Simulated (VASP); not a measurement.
Here is a VASP 6.6.1 calculation.

File INCAR:

```
PREC     = Accurate       # precision mode
ENCUT    = 500            # plane-wave cutoff, eV
EDIFF    = 1E-7           # SCF threshold, eV
ISMEAR   = 1              # smearing method
SIGMA    = 0.2            # smearing width, eV
LREAL    = False          # projectors in reciprocal space
LASPH    = True           # aspherical terms in the spheres
NELM     = 120            # most SCF steps
ALGO     = Normal         # electronic algorithm
ISIF     = 4              # what is computed and relaxed
LWAVE    = False          # write WAVECAR
LCHARG   = False          # write CHGCAR
GGA      = PE             # functional
IBRION   = 2              # ionic algorithm
NSW      = 50             # ionic steps
EDIFFG   = -0.01          # ionic threshold
GGA_COMPAT= False        
NELMIN   = 4
```

KPOINTS

```
Automatic mesh
0
Gamma
  12 12 14
```

File POSCAR:

```
Zr
1.0
    4.9389633382      0.0000000000      0.0000000000
   -2.4694816691      4.2772677192      0.0000000000
    0.0000000000      0.0000000000      3.0843442653
Zr
3
Direct
    0.6666666667      0.3333333333      0.5000000000
    0.3333333333      0.6666666667      0.5000000000
    0.0000000000      0.0000000000      0.0000000000
```

Potentials or basis: VASP PAW PBE potentials, release 64 (Zr_sv).

Launch:

```bash
$ cat potpaw_PBE.64/Zr_sv/POTCAR > POTCAR
$ mpirun -np 1 vasp_std > vasp.out
```

(1) What does it give for the band gap on the k mesh?

Answers

(1) zero (bands 18 and 19 overlap by 0.64 eV).

Timing: the PBE cell relaxation behind this (3 atoms in its input) needed 4.9 min of wall time on one MPI rank of virtual AMD Turin. The host was shared, so the time is rough.
